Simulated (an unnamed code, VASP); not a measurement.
One calculation of C, two programs

```
CELL_PARAMETERS angstrom
6.14593 2.12901 0.00000
-4.91674 4.25802 0.00000
0.00000 0.00000 21.92982
ATOMIC_POSITIONS crystal
C 0.04900 0.31027 0.64684
C 0.18973 0.73873 0.64684
C 0.33333 0.16667 0.63652
C 0.47562 0.59610 0.63807
C 0.62048 0.02438 0.63807
C 0.76127 0.45100 0.64684
C 0.90390 0.87952 0.63807
C 0.09514 0.12080 0.63950
C 0.23711 0.54753 0.64432
C 0.37920 0.97434 0.63950
C 0.52566 0.40486 0.63950
C 0.66667 0.83333 0.64254
C 0.81042 0.26289 0.64432
C 0.95247 0.68958 0.64432
```

Alike in both runs: task single point; functional PBEsol; dispersion D3(BJ); k mesh 6 × 6 × 1; occupations gaussian, width 0.04 eV; no spin polarisation.

|  | VASP | unnamed code |
| --- | --- | --- |
| version | VASP 6.6.1 | unnamed code |
| potentials or method | VASP PAW PBE potentials, release 64 (C) | scalar-relativistic, plane waves, PAW |
| plane-wave cutoff (eV) | 520 | 420 |
| valence electrons in the cell | 56 | 56 |

```csv
,VASP,unnamed code,unnamed code less VASP
gap on the k mesh at the Fermi level (eV),0.05,0.05,0.000
least direct gap on the mesh (eV),0.05,0.05,0.000
rms of the force components (eV/Å),0.582,0.585,+0.0033
```

VASP's potentials were made for PBE, not for PBEsol, and the unnamed code warns of the same on its side. Atom by atom the forces differ by 0.004 eV/Å (rms over components). The unnamed code's warnings: xc potential rough in thin density.

Cost of the runs:

|  | VASP | unnamed code |
| --- | --- | --- |
| wall time | not given | 15 s |
| run on | 1 core | 6 threads |
| processor | virtual AMD Turin | AMD EPYC (Zen 3) |
| launch command | `mpirun -np 1 vasp_std > vasp.out` | `dft run input.yaml --threads 6 --pin off --max-ram 17408MiB --backend cpu --events-out ev --progress --plain --runs-dir out` |

Each run was timed once on a shared host, so it is rough. A time includes anything else that the run computed. The unnamed code was a development build.
